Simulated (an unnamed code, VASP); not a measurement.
## Two plane-wave programs on Al2Au

Contents of POSCAR:

```
Al2Au
1.0
    0.0000000000      3.0000000000      3.0000000000
    3.0000000000      0.0000000000      3.0000000000
    3.0000000000      3.0000000000      0.0000000000
Au Al
1 2
Direct
    0.0000000000      0.0000000000      0.0000000000
    0.7500000000      0.7500000000      0.7500000000
    0.2500000000      0.2500000000      0.2500000000
```

File INCAR.step1:

```
SYSTEM = Al2Au
  PREC = Accurate
  ENCUT = 520
  EDIFF = 1E-5
  ISMEAR = -1
  SIGMA = 0.05
  LREAL = .FALSE.
  LASPH = .TRUE.
  NELM = 100
  ALGO = Normal
  ISIF = 2
  LWAVE = .TRUE.
  LCHARG = .FALSE.
  GGA = PE
  NBANDS = 16
```

Contents of INCAR.step2:

```
SYSTEM = Al2Au
  PREC = Accurate
  ENCUT = 520
  EDIFF = 1E-6
  ISMEAR = -1
  SIGMA = 0.05
  LREAL = .FALSE.
  LASPH = .TRUE.
  NELM = 100
  ALGO = Normal
  ISIF = 2
  LWAVE = .FALSE.
  LCHARG = .FALSE.
  GGA = PE
  LHFCALC = .TRUE.
  AEXX = 0.25
  HFSCREEN = 0.3
  PRECFOCK = Normal
  ISTART = 1
  NBANDS = 16
```

Contents of KPOINTS:

```
regular mesh
0
G
  4 4 4
  0 0 0
```

input.yaml

```yaml
crystal:
  lattice:
    - [0.0, 3.0, 3.0]
    - [3.0, 0.0, 3.0]
    - [3.0, 3.0, 0.0]
  atoms:
    - { symbol: Au, position: [0.0, 0.0, 0.0] }
    - { symbol: Al, position: [0.75, 0.75, 0.75] }
    - { symbol: Al, position: [0.25, 0.25, 0.25] }
hamiltonian:
  xc: { exchange: pbe, correlation: pbe, exx: { coeff: 0.25, omega: 0.3 } }
  pseudopotentials: { kind: paw }
kpoints:
  mp_grid: { grid: [4, 4, 4] }
  band_path:
    path:
      - [[0.0, 0.0, 0.0], [0.5, 0.0, 0.5], [0.5, 0.25, 0.75], [0.375, 0.375, 0.75], [0.0, 0.0, 0.0], [0.5, 0.5, 0.5], [0.625, 0.25, 0.625], [0.5, 0.25, 0.75], [0.5, 0.5, 0.5], [0.375, 0.375, 0.75]]
      - [[0.625, 0.25, 0.625], [0.5, 0.0, 0.5]]
    npoints: 4
scf:
  occupations: { method: fermi_dirac, width: 0.05 }
  n_extra_bands: 7
output:
  forces: true
  stress: true
  eigenvalues: true
  fatbands: false
  write_density: true
  write_potential: true
  elf: true
  volumetric_format: npy
```

Alike in both runs: functional PBE-based screened hybrid with a share of 0.25 of exact exchange and HFSCREEN = 0.3; k mesh 4 × 4 × 4; occupations fermi-dirac, width 0.05 eV; no spin polarisation.

|  | VASP | unnamed code |
| --- | --- | --- |
| version | VASP 6.6.1 | unnamed code |
| potentials or method | VASP PAW PBE potentials, release 64 (Au, Al) | unnamed-code PAW |
| plane-wave cutoff (eV) | 520 | 420 |
| valence electrons in the cell | 17 | 25 |
| task | single point | band structure |

The unnamed code gave:

* gap on the k mesh at the Fermi level (eV): none
* pressure (GPa): 0.5

Question: What did VASP give for the same quantities?

Answer: gap on the k mesh at the Fermi level (eV): none; pressure (GPa): 0.3.

VASP's potentials were made for PBE, not for PBE-based screened hybrid. A gap of «none» marks a metal or a gap that the smearing closes. VASP's potentials hold 17 valence electrons a cell and the unnamed code's 25, so a difference there can come from the potentials and not from the codes.

The k mesh is coarse, so the values compare programs but aren't converged. Spin-orbit coupling is off throughout.

Cost of the runs:

- unnamed code: 19 s of wall time on 1 NVIDIA H100 GPU, with 2 threads of an AMD EPYC 7R13 (Zen 3).

Each run was timed once on a shared host, so it is rough. A run may also have computed things that aren't shown. The unnamed code was a development build. These times show the scale of the cost.
